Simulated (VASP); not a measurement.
# AsO3 (ReO3 type) (Pm-3m) in VASP: single point with PBE

Aim: the single point of AsO3 (ReO3 type) with PBE.

All numbers are computed with VASP 6.6.1; they aren't measurements. Logs are shortened: lines on timing, memory, paths and dates and some standing lists are left out, and cuts for length are marked.

**1. The cell of the first run**

The structure is cubic, space group Pm-3m (No. 221). The conventional cell has a = 3.593 Å, b = 3.593 Å, c = 3.593 Å, α = 90.00°, β = 90.00°, γ = 90.00°. Within 2.4 Å of As (site symmetry m-3m) lie 6 O at 1.80 Å. Within 2.4 Å of O (site symmetry 4/mmm) lie 2 As at 1.80 Å.

**2. Single point, PBE**

File INCAR:

```
SYSTEM = AsO3
ALGO = Normal
EDIFF = 1E-6
ENCUT = 520
GGA = PE
ISIF = 2
ISMEAR = -1
LASPH = .True.
LCHARG = .False.
LREAL = .False.
LWAVE = .False.
NBANDS = 20
NELM = 60
PREC = Accurate
SIGMA = 0.06122561905347299
```

File KPOINTS:

```
k-points
0
Gamma
  30 30 30
  0 0 0
```

File POSCAR:

```
AsO3
1.0
    3.5932684238      0.0000000000      0.0000000000
    0.0000000000      3.5932684238      0.0000000000
    0.0000000000      0.0000000000      3.5932684238
As O
1 3
Direct
    0.0000000000      0.0000000000      0.0000000000
    0.5000000000      0.0000000000      0.0000000000
    0.0000000000      0.5000000000      0.0000000000
    0.0000000000      0.0000000000      0.5000000000
```

Potentials or basis: VASP PAW PBE potentials, release 64 (As, O).

Run with:

```bash
> cat potpaw_PBE.64/As/POTCAR potpaw_PBE.64/O/POTCAR > POTCAR
> mpirun -np 1 vasp_std > vasp.out
```

OUTCAR:

```text
SYSTEM = AsO3
   EDIFF = 1E-6
   ENCUT = 520
   GGA = PE
   ISIF = 2
   ISMEAR = -1
   LASPH = .True.
   LREAL = .False.
   NELM = 60
   PREC = Accurate

 ion  position               nearest neighbor table
   1  0.000  0.000  0.000-   2 1.80   3 1.80   4 1.80   4 1.80   3 1.80   2 1.80
   2  0.500  0.000  0.000-   1 1.80   1 1.80
   3  0.000  0.500  0.000-   1 1.80   1 1.80
   4  0.000  0.000  0.500-   1 1.80   1 1.80

  LATTYP: Found a simple cubic cell.
 ALAT       =     3.5932684238

  Lattice vectors:

 A1 = (   3.5932684238,   0.0000000000,   0.0000000000)
 A2 = (   0.0000000000,   3.5932684238,   0.0000000000)
 A3 = (   0.0000000000,   0.0000000000,   3.5932684238)

Analysis of symmetry for initial positions (statically):
=====================================================================
 Subroutine PRICEL returns:
 Original cell was already a primitive cell.

 Routine SETGRP: Setting up the symmetry group for a
 simple cubic supercell.

 Subroutine GETGRP returns: Found 48 space group operations
 (whereof 48 operations were pure point group operations)
 out of a pool of 48 trial point group operations.

The static configuration has the point symmetry O_h .

Analysis of symmetry for dynamics (positions and initial velocities):
=====================================================================
 Subroutine PRICEL returns:
 Original cell was already a primitive cell.

 Routine SETGRP: Setting up the symmetry group for a
 simple cubic supercell.

 Subroutine GETGRP returns: Found 48 space group operations
 (whereof 48 operations were pure point group operations)
 out of a pool of 48 trial point group operations.

The dynamic configuration has the point symmetry O_h .

 Subroutine INISYM returns: Found 48 space group operations
 (whereof 48 operations are pure point group operations),
 and found     1 'primitive' translations

----------------------------------------------------------------------------------------

                                     Primitive cell

  volume of cell :      46.3948

  direct lattice vectors                    reciprocal lattice vectors
     3.593268424  0.000000000  0.000000000     0.278298163  0.000000000  0.000000000
     0.000000000  3.593268424  0.000000000     0.000000000  0.278298163  0.000000000
     0.000000000  0.000000000  3.593268424     0.000000000  0.000000000  0.278298163

  length of vectors
     3.593268424  3.593268424  3.593268424     0.278298163  0.278298163  0.278298163

  position of ions in fractional coordinates (direct lattice)
     0.000000000  0.000000000  0.000000000
     0.500000000  0.000000000  0.000000000
     0.000000000  0.500000000  0.000000000
     0.000000000  0.000000000  0.500000000

  ion indices of the primitive-cell ions
   primitive index   ion index
                 1           1
                 2           2
                 3           3
                 4           4

----------------------------------------------------------------------------------------

 KPOINTS: k-points

Automatic generation of k-mesh.
 Grid dimensions read from file:
 generate k-points for:   30   30   30

 Generating k-lattice:

  Cartesian coordinates                     Fractional coordinates (reciprocal lattice)
     0.009276605  0.000000000  0.000000000     0.033333333  0.000000000  0.000000000
     0.000000000  0.009276605  0.000000000     0.000000000  0.033333333  0.000000000
     0.000000000  0.000000000  0.009276605     0.000000000  0.000000000  0.033333333

  Length of vectors
     0.009276605  0.009276605  0.009276605

  Shift w.r.t. Gamma in fractional coordinates (k-lattice)
     0.000000000  0.000000000  0.000000000

 Subroutine IBZKPT returns following result:
 ===========================================

 Found    816 irreducible k-points:

 Following reciprocal coordinates:
            Coordinates               Weight
  0.000000  0.000000  0.000000      1.000000
  0.033333  0.000000  0.000000      6.000000
  0.066667  0.000000  0.000000      6.000000
  0.100000  0.000000  0.000000      6.000000
  0.133333  0.000000  0.000000      6.000000
  0.166667  0.000000  0.000000      6.000000
[... 16 lines left out ...]
  0.233333  0.033333  0.000000     24.000000
  0.266667  0.033333  0.000000     24.000000
 [... further k-points ...]
   k-points           NKPTS =    816   k-points in BZ     NKDIM =    816   number of bands    NBANDS=     20
   number of dos      NEDOS =    301   number of ions     NIONS =      4
   total plane-waves  NPLWV =  21952
   dimension x,y,z NGX =    28 NGY =   28 NGZ =   28
   dimension x,y,z NGXF=    56 NGYF=   56 NGZF=   56
   ions per type =               1   3
   NGX,Y,Z   is equivalent  to a cutoff of  12.95, 12.95, 12.95 a.u.
   NGXF,Y,Z  is equivalent  to a cutoff of  25.91, 25.91, 25.91 a.u.
 SYSTEM =  AsO3
   PREC   = accura    normal or accurate (medium, high low for compatibility)
   ISTART =      0    job   : 0-new  1-cont  2-samecut
   ICHARG =      2    charge: 1-file 2-atom 10-const
   ISPIN  =      1    spin polarized calculation?
   LNONCOLLINEAR =      F non collinear calculations
   LSORBIT =      F    spin-orbit coupling
   LASPH  =      T    aspherical Exc in radial PAW
   ENCUT  =  520.0 eV  38.22 Ry    6.18 a.u.   6.68  6.68  6.68*2*pi/ulx,y,z
   NELM   =     60;   NELMIN=  2; NELMDL= -5     # of ELM steps
   EDIFF  = 0.1E-05   stopping-criterion for ELM
   LREAL  =      F    real-space projection
   EDIFFG = 0.1E-04   stopping-criterion for IOM
   NSW    =      0    number of steps for IOM
   IBRION =     -1    ionic relax: 0-MD 1-quasi-New 2-CG
   NFREE  =      0    steps in history (QN), initial steepest desc. (CG)
   ISIF   =      2    stress and relaxation
   ISYM   =      2    0-nonsym 1-usesym 2-fastsym
   POTIM  = 0.5000    time-step for ionic-motion
   TEBEG  =    0.0;   TEEND  =   0.0 temperature during run
   PSTRESS=    0.0 pullay stress
   NELECT =      23.0000    total number of electrons
   NUPDOWN=      -1.0000    fix difference up-down
   EMIN   =  10.00;   EMAX   =-10.00  energy-range for DOS
   EFERMI =   0.00;   METHOD = LEGACY
   ISMEAR =    -1;   SIGMA  =   0.06  broadening in eV -4-tet -1-fermi 0-gaus
   EFERMI_NEDOS =   21; number of points for ismear=-14 and -15
   IALGO  =     38    algorithm
   IMIX   =      4    mixing-type and parameters
     AMIX     =   0.40;   BMIX     =  1.00
     AMIX_MAG =   1.60;   BMIX_MAG =  1.00
  volume/ion in A,a.u.               =      11.60        78.27
  Fermi-wavevector in a.u.,A,eV,Ry     =   1.295670  2.448462 22.840931  1.678761
  Thomas-Fermi vector in A             =   2.427175
   LORBIT       =      0    0 simple, 1 ext, 2 COOP (PROOUT), +10 PAW based schemes
   GGA     = PE    functional components
   LHFCALC =     F    Hartree Fock is set to
   AEXX    =    0.0000 exact exchange contribution
   IVDW    =     0    specifies the selected vdW correction
   LEPSILON=     F    determine dielectric tensor
   LRPA    =     F    only Hartree local field effects (RPA)
 non-spin polarized calculation
  energy-cutoff  :      520.00
  volume of cell :       46.39
 maximum number of plane-waves:      1273
 NGX is ok and might be reduce to    28

 number of electron      23.0000022 magnetization

 Free energy of the ion-electron system (eV)
  ---------------------------------------------------
  ext. energy  EPLUGINS =         0.00000000
  ---------------------------------------------------
  free energy    TOTEN  =       -21.20654557 eV

  energy without entropy =      -21.17830348  energy(sigma->0) =      -21.19242452

 E-fermi :   1.6548     XC(G=0):  -9.9382

 val. band max:        1.6542399756   @ k =   0.4667   0.4000   0.3000
 cond. band min:       1.6557862276   @ k =   0.5000   0.4000   0.3000
 fundamental gap:      0.0015462519
 Fermi energy:         1.6548292641

 k-point     1 :       0.0000    0.0000    0.0000
  band No.  band energies     occupation
      1     -19.6003      2.00000
      2     -14.8645      2.00000
      3     -14.8645      2.00000
      4      -6.4878      2.00000
      5      -6.4878      2.00000
      6      -6.4878      2.00000
[... 12 lines left out ...]
     19      17.0354      0.00000
     20      17.0354      0.00000

 k-point     2 :       0.0333    0.0000    0.0000
  band No.  band energies     occupation
      1     -19.5933      2.00000
      2     -14.8813      2.00000
      3     -14.8642      2.00000
      4      -6.4848      2.00000
      5      -6.4841      2.00000
      6      -6.4841      2.00000
[... 12 lines left out ...]
     19      17.0505      0.00000
     20      17.0505      0.00000

 k-point     3 :       0.0667    0.0000    0.0000
  band No.  band energies     occupation
      1     -19.5723      2.00000
      2     -14.9311      2.00000
      3     -14.8631      2.00000
      4      -6.4759      2.00000
      5      -6.4733      2.00000
      6      -6.4733      2.00000
[... 12 lines left out ...]
     19      17.0928      0.00000
     20      17.0928      0.00000

 k-point     4 :       0.1000    0.0000    0.0000
  band No.  band energies     occupation
      1     -19.5376      2.00000
      2     -15.0115      2.00000
      3     -14.8614      2.00000
      4      -6.4612      2.00000
      5      -6.4555      2.00000
      6      -6.4555      2.00000
[... 12 lines left out ...]
     19      17.1563      0.00000
     20      17.1563      0.00000

 k-point     5 :       0.1333    0.0000    0.0000
  band No.  band energies     occupation
      1     -19.4897      2.00000
      2     -15.1200      2.00000
      3     -14.8588      2.00000
      4      -6.4414      2.00000
      5      -6.4314      2.00000
      6      -6.4314      2.00000
[... 12 lines left out ...]
     19      17.2330      0.00000
     20      17.2348      0.00000

 k-point     6 :       0.1667    0.0000    0.0000
  band No.  band energies     occupation
      1     -19.4288      2.00000
      2     -15.2522      2.00000
      3     -14.8557      2.00000
      4      -6.4169      2.00000
      5      -6.4019      2.00000
      6      -6.4019      2.00000
[... 12 lines left out ...]
     19      17.3140      0.00000
     20      17.3239      0.00000

 k-point     7 :       0.2000    0.0000    0.0000
  band No.  band energies     occupation
      1     -19.3564      2.00000
      2     -15.4039      2.00000
      3     -14.8522      2.00000
      4      -6.3888      2.00000
      5      -6.3680      2.00000
      6      -6.3680      2.00000
[... 12 lines left out ...]
     19      17.0749      0.00000
     20      17.3921      0.00000
[... 277 lines left out ...]
 k-point    20 :       0.1333    0.0333    0.0000
  band No.  band energies     occupation
      1     -19.4825      2.00000
      2     -15.1228      2.00000
      3     -14.8710      2.00000
      4      -6.6053      2.00000
      5      -6.4277      2.00000
      6      -6.2584      2.00000
[... 12 lines left out ...]
     19      17.2105      0.00000
     20      17.2406      0.00000

 k-point    21 :       0.1667    0.0333    0.0000
  band No.  band energies     occupation
      1     -19.4219      2.00000
      2     -15.2544      2.00000
      3     -14.8680      2.00000
      4      -6.6153      2.00000
      5      -6.3982      2.00000
      6      -6.1934      2.00000
[... 12 lines left out ...]
     19      17.2720      0.00000
     20      17.3195      0.00000

 k-point    22 :       0.2000    0.0333    0.0000
  band No.  band energies     occupation
      1     -19.3494      2.00000
      2     -15.4054      2.00000
      3     -14.8644      2.00000
      4      -6.6180      2.00000
      5      -6.3643      2.00000
      6      -6.1275      2.00000
[... 12 lines left out ...]
     19      17.0832      0.00000
     20      17.3938      0.00000

 k-point    23 :       0.2333    0.0333    0.0000
  band No.  band energies     occupation
      1     -19.2664      2.00000
      2     -15.5707      2.00000
      3     -14.8606      2.00000
      4      -6.6144      2.00000
      5      -6.3274      2.00000
      6      -6.0623      2.00000
[... 12 lines left out ...]
     19      16.7855      0.00000
     20      17.4625      0.00000

 k-point    24 :       0.2667    0.0333    0.0000
  band No.  band energies     occupation
      1     -19.1747      2.00000
      2     -15.7447      2.00000
      3     -14.8567      2.00000
      4      -6.6058      2.00000
      5      -6.2889      2.00000
      6      -5.9991      2.00000
[... 12 lines left out ...]
     19      16.4505      0.00000
     20      17.5201      0.00000

 [... further k-points ...]

------------------------ aborting loop because EDIFF is reached ----------------------------------------

  FORCE on cell =-STRESS in cart. coord.  units (eV):
  Direction    XX          YY          ZZ          XY          YZ          ZX
  --------------------------------------------------------------------------------------
  -------------------------------------------------------------------------------------
  Total        1.3306828      1.3306828      1.3306828      0.0000000      0.0000000      0.0000000
  in kB       45.9532420     45.9532420     45.9532420      0.0000000      0.0000000      0.0000000
  external PRESSURE =      45.9532420 kB  Pullay stress =       0.0000000 kB

 VOLUME and BASIS-vectors are now :
 -----------------------------------------------------------------------------
  energy-cutoff  :      520.00
  volume of cell :       46.39
      direct lattice vectors                 reciprocal lattice vectors
     3.593268424  0.000000000  0.000000000     0.278298163  0.000000000  0.000000000
     0.000000000  3.593268424  0.000000000     0.000000000  0.278298163  0.000000000
     0.000000000  0.000000000  3.593268424     0.000000000  0.000000000  0.278298163

 POSITION                                       TOTAL-FORCE (eV/Angst)
 -----------------------------------------------------------------------------------
      0.00000      0.00000      0.00000         0.000000      0.000000      0.000000
      1.79663      0.00000      0.00000         0.000000      0.000000      0.000000
      0.00000      1.79663      0.00000         0.000000      0.000000      0.000000
      0.00000      0.00000      1.79663         0.000000      0.000000      0.000000
 -----------------------------------------------------------------------------------
    total drift:                               -0.000000      0.000000     -0.000000

  FREE ENERGIE OF THE ION-ELECTRON SYSTEM (eV)
  ---------------------------------------------------
  free  energy   TOTEN  =       -21.2065455683 eV

  energy  without entropy=      -21.1783034797  energy(sigma->0) =      -21.19242452
```

Run time: 5.3 min. Hardware: 1 thread of Intel Xeon Platinum 8488C (Sapphire Rapids), shared host; peak memory 0.67 GiB.

What came out:

```
Free energy            : -21.2065 eV
Pressure               : 4.6 GPa
Band gap on the k mesh : zero (an odd number of electrons rules out a gap without spin polarisation)
```

Caveat: the cell stands under pressure; an odd number of electrons without spin polarisation forces a metal; a magnetic or distorted state may lie lower.
